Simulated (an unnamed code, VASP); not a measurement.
## Si in VASP and in the unnamed code

File POSCAR:

```
Si
1.0
    0.0000000000      2.7135600000      2.7135600000
    2.7135600000      0.0000000000      2.7135600000
    2.7135600000      2.7135600000      0.0000000000
Si
2
Direct
    0.2500000000      0.2500000000      0.2500000000
    1.0000000000      1.0000000000      1.0000000000
```

INCAR.step1

```
PREC     = Accurate       # precision mode
ENCUT    = 550            # plane-wave cutoff, eV
ISMEAR   = 0              # smearing method
SIGMA    = 0.01           # smearing width, eV
LREAL    = F              # projectors in reciprocal space
LASPH    = T              # aspherical terms in the spheres
NELM     = 120            # most SCF steps
NBANDS   = 11             # bands
GGA      = PE             # functional
ALGO     = Normal         # electronic algorithm
EDIFF    = 1E-5           # SCF threshold, eV
LWAVE    = T              # write WAVECAR
LCHARG   = F              # write CHGCAR
GGA_COMPAT= F
```

File INCAR.step2:

```
PREC     = Accurate       # precision mode
ENCUT    = 550            # plane-wave cutoff, eV
EDIFF    = 1E-6           # SCF threshold, eV
ISMEAR   = 0              # smearing method
SIGMA    = 0.01           # smearing width, eV
LREAL    = F              # projectors in reciprocal space
LASPH    = T              # aspherical terms in the spheres
NELM     = 120            # most SCF steps
ALGO     = Normal         # electronic algorithm
ISIF     = 2              # what is computed and relaxed
LWAVE    = F              # write WAVECAR
LCHARG   = F              # write CHGCAR
METAGGA  = R2SCAN         # meta-GGA
LMIXTAU  = T            
NBANDS   = 11             # bands
ISTART   = 1            
GGA_COMPAT= F
```

File KPOINTS:

```
Automatic mesh
0
Gamma
  7 7 7
```

Input for the unnamed code:

```yaml
crystal:
  lattice:
    bravais: fcc
    a: 5.42712
  space_group: 227
  setting:
    origin_choice: 1
  atoms:
    - { symbol: Si, position: [0.25, 0.25, 0.25] }
  reduce_to_primitive: true
kpoints:
  mp_grid:
    grid: [7, 7, 7]
hamiltonian:
  xc: r2scan
  pseudopotentials:
    kind: paw
scf:
  convergence:
    dr2_threshold: 1.0e-09
  occupations:
    method: fixed
output:
  optics:
    de: 0.05
    scissors: 1.5
    nscf_kmesh:
      grid: [7, 7, 7]
```

Alike in both runs: task single point; functional r2SCAN; k mesh 7 × 7 × 7; no spin polarisation.

```csv
,VASP,unnamed code
version,VASP 6.6.1,unnamed code
potentials or method,"VASP PAW PBE potentials, release 64 (Si), cutoff 550 eV","plane waves, PAW"
occupations,"gaussian, width 0.01 eV",fixed
valence electrons in the cell,8,8
```

The unnamed code gave:

```
gap on the k mesh at the Fermi level (eV) : 0.75
```

**Question.** Which values does VASP return?

**Answer.** gap on the k mesh at the Fermi level (eV): 0.77.

VASP's potentials were made for PBE, not for r2SCAN. The unnamed code's warnings: settled levels scf threshold loose.
